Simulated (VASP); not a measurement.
# C in VASP: single point with PBEsol+D3(BJ)

Aim: the single point of C with PBEsol+D3(BJ).

Program: VASP 6.6.1. These are calculated values, not measurements. Logs are shortened: lines on timing, memory, paths and dates and some standing lists are left out, and cuts for length are marked.

## (1) The cell of the first run

The cell holds a slab with vacuum, 14 atoms: a = 6.504 Å, b = 6.504 Å, c = 24.445 Å, α = 90.00°, β = 90.00°, γ = 120.00°.

## (2) Single point, PBEsol+D3(BJ)

INCAR reads:

```
SYSTEM = C
PREC = Accurate
ENCUT = 520
EDIFF = 1E-6
ISMEAR = 0
SIGMA = 0.04
LREAL = .False.
LASPH = .True.
NELM = 120
ALGO = Normal
ISIF = 2
LWAVE = .False.
LCHARG = .False.
LDIPOL = .True.
IDIPOL = 3
DIPOL = 0.5 0.5 0.676
GGA = PS
IVDW = 12
NBANDS = 41
GGA_COMPAT = .False.
NELMDL = -8
```

KPOINTS reads:

```
regular mesh
0
Gamma
  6 6 1
  0 0 0
```

POSCAR reads:

```
C
1.0
    6.1459256287      2.1290110897      0.0000000000
   -4.9167405030      4.2580221794      0.0000000000
    0.0000000000      0.0000000000     24.4447234371
C
14
Direct
    0.0490352600      0.3101866331      0.6810445581
    0.1898133669      0.7388486269      0.6810445581
    0.3333333333      0.1666666667      0.6718875663
    0.4759273904      0.5961702129      0.6728196835
    0.6202428225      0.0240726096      0.6728196835
    0.7611513731      0.4509647400      0.6810445581
    0.9038297871      0.8797571775      0.6728196835
    0.0951852461      0.1210588159      0.6744774918
    0.2371810714      0.5473222530      0.6784995381
    0.3789411841      0.9741264302      0.6744774918
    0.5258735698      0.4048147539      0.6744774918
    0.6666666667      0.8333333333      0.6770270794
    0.8101411817      0.2628189286      0.6784995381
    0.9526777470      0.6898588183      0.6784995381
```

Potentials or basis: VASP PAW PBE potentials, release 64 (C).

On the command line:

```console
$ cat potpaw_PBE.64/C/POTCAR > POTCAR
$ mpirun -np 1 vasp_std > vasp.out
```

OUTCAR:

```text
SYSTEM = C
   PREC = Accurate
   ENCUT = 520
   EDIFF = 1E-6
   ISMEAR = 0
   LREAL = .False.
   LASPH = .True.
   NELM = 120
   ISIF = 2
   GGA = PS
   IVDW = 12
   NELMDL = -8
 IVDW          = 12

 ion  position               nearest neighbor table
   1  0.049  0.310  0.681-   9 1.41   8 1.41  13 1.43
   2  0.190  0.739  0.681-  14 1.41  10 1.41   9 1.43
   3  0.333  0.167  0.672-   8 1.43  11 1.43  10 1.43
   4  0.476  0.596  0.673-  12 1.42   9 1.43  11 1.44
   5  0.620  0.024  0.673-  12 1.42  13 1.43  10 1.44
   6  0.761  0.451  0.681-  13 1.41  11 1.41  14 1.43
   7  0.904  0.880  0.673-  12 1.42  14 1.43   8 1.44
   8  0.095  0.121  0.674-   1 1.41   3 1.43   7 1.44
   9  0.237  0.547  0.678-   1 1.41   2 1.43   4 1.43
  10  0.379  0.974  0.674-   2 1.41   3 1.43   5 1.44
  11  0.526  0.405  0.674-   6 1.41   3 1.43   4 1.44
  12  0.667  0.833  0.677-   7 1.42   4 1.42   5 1.42
  13  0.810  0.263  0.678-   6 1.41   1 1.43   5 1.43
  14  0.953  0.690  0.678-   2 1.41   6 1.43   7 1.43

  LATTYP: Found a hexagonal cell.
 ALAT       =     6.5042363159
 C/A-ratio  =     3.7582772596

  Lattice vectors:

 A1 = (   6.1459256287,   2.1290110897,   0.0000000000)
 A2 = (  -4.9167405030,   4.2580221794,   0.0000000000)
 A3 = (   0.0000000000,   0.0000000000,  24.4447234371)

Analysis of symmetry for initial positions (statically):
=====================================================================
 Subroutine PRICEL returns:
 Original cell was already a primitive cell.

 Routine SETGRP: Setting up the symmetry group for a
 hexagonal supercell.

 Subroutine GETGRP returns: Found  3 space group operations
 (whereof  1 operations were pure point group operations)
 out of a pool of 24 trial point group operations.

The static configuration has the point symmetry C_1 .
 The point group associated with its full space group is C_3 .

Analysis of symmetry for dynamics (positions and initial velocities):
=====================================================================
 Subroutine PRICEL returns:
 Original cell was already a primitive cell.

 Routine SETGRP: Setting up the symmetry group for a
 hexagonal supercell.

 Subroutine GETGRP returns: Found  3 space group operations
 (whereof  1 operations were pure point group operations)
 out of a pool of 24 trial point group operations.

The dynamic configuration has the point symmetry C_1 .
 The point group associated with its full space group is C_3 .

 Subroutine INISYM returns: Found  3 space group operations
 (whereof  1 operations are pure point group operations),
 and found     1 'primitive' translations

----------------------------------------------------------------------------------------

                                     Primitive cell

  volume of cell :     895.5882

  direct lattice vectors                    reciprocal lattice vectors
     6.145925629  2.129011090  0.000000000     0.116221015  0.134200469  0.000000000
    -4.916740503  4.258022179  0.000000000    -0.058110507  0.167750586  0.000000000
     0.000000000  0.000000000 24.444723437     0.000000000  0.000000000  0.040908624

  length of vectors
     6.504236316  6.504236316 24.444723437     0.177530533  0.177530533  0.040908624

  position of ions in fractional coordinates (direct lattice)
     0.049035260  0.310186633  0.681044558
     0.189813367  0.738848627  0.681044558
     0.333333333  0.166666667  0.671887566
     0.475927390  0.596170213  0.672819684
     0.620242823  0.024072610  0.672819684
     0.761151373  0.450964740  0.681044558
     0.903829787  0.879757177  0.672819684
     0.095185246  0.121058816  0.674477492
     0.237181071  0.547322253  0.678499538
     0.378941184  0.974126430  0.674477492
     0.525873570  0.404814754  0.674477492
     0.666666667  0.833333333  0.677027079
     0.810141182  0.262818929  0.678499538
     0.952677747  0.689858818  0.678499538

  ion indices of the primitive-cell ions
   primitive index   ion index
                 1           1
                 2           2
[... 25 lines left out ...]
    -0.009685085  0.027958431  0.000000000     0.000000000  0.166666667  0.000000000
     0.000000000  0.000000000  0.040908624     0.000000000  0.000000000  1.000000000

  Length of vectors
     0.029588422  0.029588422  0.040908624

  Shift w.r.t. Gamma in fractional coordinates (k-lattice)
     0.000000000  0.000000000  0.000000000

 Subroutine IBZKPT returns following result:
 ===========================================

 Found      8 irreducible k-points:

 Following reciprocal coordinates:
            Coordinates               Weight
  0.000000  0.000000  0.000000      1.000000
  0.166667  0.000000  0.000000      6.000000
  0.333333  0.000000  0.000000      6.000000
  0.500000  0.000000  0.000000      3.000000
  0.166667  0.166667  0.000000      6.000000
  0.333333  0.166667  0.000000      6.000000
 -0.333333  0.500000  0.000000      6.000000
  0.333333  0.333333  0.000000      2.000000
   k-points           NKPTS =      8   k-points in BZ     NKDIM =      8   number of bands    NBANDS=     41
   number of dos      NEDOS =    301   number of ions     NIONS =     14
   total plane-waves  NPLWV = 442368
   dimension x,y,z NGX =    48 NGY =   48 NGZ =  192
   dimension x,y,z NGXF=    96 NGYF=   96 NGZF=  384
   ions per type =              14
   NGX,Y,Z   is equivalent  to a cutoff of  12.27, 12.27, 13.06 a.u.
   NGXF,Y,Z  is equivalent  to a cutoff of  24.54, 24.54, 26.12 a.u.
 SYSTEM =  C
   PREC   = accura    normal or accurate (medium, high low for compatibility)
   ISTART =      0    job   : 0-new  1-cont  2-samecut
   ICHARG =      2    charge: 1-file 2-atom 10-const
   ISPIN  =      1    spin polarized calculation?
   LNONCOLLINEAR =      F non collinear calculations
   LSORBIT =      F    spin-orbit coupling
   LASPH  =      T    aspherical Exc in radial PAW
   ENCUT  =  520.0 eV  38.22 Ry    6.18 a.u.  12.09 12.09 45.45*2*pi/ulx,y,z
   NELM   =    120;   NELMIN=  2; NELMDL= -8     # of ELM steps
   EDIFF  = 0.1E-05   stopping-criterion for ELM
   LREAL  =      F    real-space projection
   EDIFFG = 0.1E-04   stopping-criterion for IOM
   NSW    =      0    number of steps for IOM
   IBRION =     -1    ionic relax: 0-MD 1-quasi-New 2-CG
   NFREE  =      0    steps in history (QN), initial steepest desc. (CG)
   ISIF   =      2    stress and relaxation
   ISYM   =      2    0-nonsym 1-usesym 2-fastsym
   POTIM  = 0.5000    time-step for ionic-motion
   TEBEG  =    0.0;   TEEND  =   0.0 temperature during run
   PSTRESS=    0.0 pullay stress
   NELECT =      56.0000    total number of electrons
   NUPDOWN=      -1.0000    fix difference up-down
   EMIN   =  10.00;   EMAX   =-10.00  energy-range for DOS
   EFERMI =   0.00;   METHOD = LEGACY
   ISMEAR =     0;   SIGMA  =   0.04  broadening in eV -4-tet -1-fermi 0-gaus
   EFERMI_NEDOS =   21; number of points for ismear=-14 and -15
   IALGO  =     38    algorithm
   IMIX   =      4    mixing-type and parameters
     AMIX     =   0.40;   BMIX     =  1.00
     AMIX_MAG =   1.60;   BMIX_MAG =  1.00
  volume/ion in A,a.u.               =      63.97       431.69
  Fermi-wavevector in a.u.,A,eV,Ry     =   0.649783  1.227911  5.744616  0.422217
  Thomas-Fermi vector in A             =   1.718850
   LORBIT       =      0    0 simple, 1 ext, 2 COOP (PROOUT), +10 PAW based schemes
   GGA     = PS    functional components
   LHFCALC =     F    Hartree Fock is set to
   AEXX    =    0.0000 exact exchange contribution
   IVDW    =    12    specifies the selected vdW correction
   LEPSILON=     F    determine dielectric tensor
   LRPA    =     F    only Hartree local field effects (RPA)
 non-spin polarized calculation
 Gauss-broadening in eV      SIGMA  =   0.04
  energy-cutoff  :      520.00
  volume of cell :      895.59
 maximum number of plane-waves:     24148
   NGX = 25   NGY = 25   NGZ = 91

 dipolmoment           0.000000      0.000000      0.000353 electrons x Angstroem

 number of electron      56.0000001 magnetization

 dipolmoment           0.000000      0.000000     -0.000784 electrons x Angstroem

 Free energy of the ion-electron system (eV)
  ---------------------------------------------------
  ext. energy  EPLUGINS =         0.00000000
  ---------------------------------------------------
  free energy    TOTEN  =      -134.55167561 eV

  energy without entropy =     -134.55000743  energy(sigma->0) =     -134.55084152

 E-fermi :  -3.0936     XC(G=0):  -1.7765

 val. band max:       -3.1191835969   @ k =   0.3333   0.3333   0.0000
 cond. band min:      -3.0681115027   @ k =   0.3333   0.3333   0.0000
 fundamental gap:      0.0510720942
 Fermi energy:        -3.0936475498

 k-point     1 :       0.0000    0.0000    0.0000
  band No.  band energies     occupation
      1     -22.6025      2.00000
      2     -19.3346      2.00000
      3     -19.3222      2.00000
      4     -19.3222      2.00000
      5     -19.2544      2.00000
      6     -19.2131      2.00000
[... 333 lines left out ...]
     39       2.9009      0.00000
     40       2.9015      0.00000
 [bands above 40 left out]

------------------------ aborting loop because EDIFF is reached ----------------------------------------

 vacuum level on the upper side and lower side of the slab       (xc-potential included)        -0.007        -0.003

 Edisp (eV)   -0.68840

 E8    (eV) :    -0.3543

  FORCE on cell =-STRESS in cart. coord.  units (eV):
  Direction    XX          YY          ZZ          XY          YZ          ZX
  --------------------------------------------------------------------------------------
  -------------------------------------------------------------------------------------
  Total      -0.29619    -0.29619    -0.83820    -0.00000     0.00000     0.00000
  in kB      -0.52987    -0.52987    -1.49951    -0.00000     0.00000     0.00000
  external pressure =       -0.85 kB  Pullay stress =        0.00 kB

 VOLUME and BASIS-vectors are now :
 -----------------------------------------------------------------------------
  energy-cutoff  :      520.00
  volume of cell :      895.59
      direct lattice vectors                 reciprocal lattice vectors
     6.145925629  2.129011090  0.000000000     0.116221015  0.134200469  0.000000000
    -4.916740503  4.258022179  0.000000000    -0.058110507  0.167750586  0.000000000
     0.000000000  0.000000000 24.444723437     0.000000000  0.000000000  0.040908624

 POSITION                                       TOTAL-FORCE (eV/Angst)
 -----------------------------------------------------------------------------------
     -1.22374      1.42518     16.64795        -0.373789     -0.290520     -1.113333
     -2.46615      3.55015     16.64795         0.438492     -0.178450     -1.113333
      1.22919      1.41934     16.42411        -0.000000      0.000000      0.626371
     -0.00620      3.55176     16.44689         0.308866     -0.361600      1.289751
      3.69361      1.42301     16.44689        -0.467588     -0.086686      1.289751
      2.46070      3.54072     16.64795        -0.064704      0.468971     -1.113333
      1.22933      5.67029     16.44689         0.158721      0.448286      1.289751
     -0.01021      0.71812     16.48742         0.575414     -0.512020     -0.064746
     -1.23334      2.83547     16.58573         0.270769      0.499577      0.252140
     -2.46058      4.95462     16.48742         0.155715      0.754333     -0.064746
      1.24161      2.84330     16.48742        -0.731129     -0.242313     -0.064746
      0.00000      4.96769     16.54974         0.000000      0.000000     -1.717810
      3.68685      2.84389     16.58573         0.297262     -0.484281      0.252140
      2.46323      4.96570     16.58573        -0.568031     -0.015296      0.252140
 -----------------------------------------------------------------------------------
    total drift:                               -0.000001      0.000001      0.000117

  FREE ENERGIE OF THE ION-ELECTRON SYSTEM (eV)
  ---------------------------------------------------
  free  energy   TOTEN  =      -135.2400722783 eV

  energy  without entropy=     -135.2384040972  energy(sigma->0) =     -135.23923819

 vacuum level on the upper side and lower side of the slab         1.231         1.235
```

It took 17 min on 1 thread of Oxide Virtual Turin-like, shared host; peak memory 0.86 GiB.

Results:

```
Free energy                : -135.2401 eV
Largest force              : 1.718 eV/Å
Dispersion energy per atom : -0.049 eV
```

Forces on the atoms (eV/Å):
```
C   -0.374 -0.291 -1.113
C    0.438 -0.178 -1.113
C    0.000  0.000  0.626
C    0.309 -0.362  1.290
C   -0.468 -0.087  1.290
C   -0.065  0.469 -1.113
C    0.159  0.448  1.290
C    0.575 -0.512 -0.065
C    0.271  0.500  0.252
C    0.156  0.754 -0.065
C   -0.731 -0.242 -0.065
C    0.000  0.000 -1.718
C    0.297 -0.484  0.252
C   -0.568 -0.015  0.252
```

Caveat: the PAW data sets were made with another functional, which shifts forces and pressure a little.
